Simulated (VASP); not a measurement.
A run of VASP 6.6.1 is set up as follows.

Contents of INCAR:

```
SYSTEM = FrCl
PREC = Accurate
ENCUT = 500
EDIFF = 1E-6
ISMEAR = 0
SIGMA = 0.05
LREAL = .False.
LASPH = .True.
NELM = 120
ALGO = Normal
ISIF = 2
LWAVE = .False.
LCHARG = .False.
GGA = PE
NBANDS = 15
GGA_COMPAT = .False.
```

Contents of KPOINTS:

```
regular mesh
0
Gamma
  6 6 6
  0 0 0
```

File POSCAR:

```
FrCl
1.0
    4.2128578619      0.0000000000      0.0000000000
    0.0000000000      4.2128578619      0.0000000000
    0.0000000000      0.0000000000      4.2128578619
Fr Cl
1 1
Direct
    0.0000000000      0.0000000000      0.0000000000
    0.5000000000      0.5000000000      0.5000000000
```

Potentials or basis: VASP PAW PBE potentials, release 64 (Fr_sv, Cl).

Run with:

```bash
$ cat potpaw_PBE.64/Fr_sv/POTCAR potpaw_PBE.64/Cl/POTCAR > POTCAR
$ mpirun -np 1 vasp_std > vasp.out
```

Problem. What does it give for the pressure?

Solution. 0.9 GPa.

Problem. Predict the band gap on the k mesh.

Solution. 4.54 eV.

Caveat: spin-orbit coupling is left out, which moves the levels of the heavy elements.

Run time: the PBE single point behind this (2 atoms in its input) needed 24 s of wall time on one MPI rank of Intel Xeon 8259CL. The host was shared, so the time is rough.
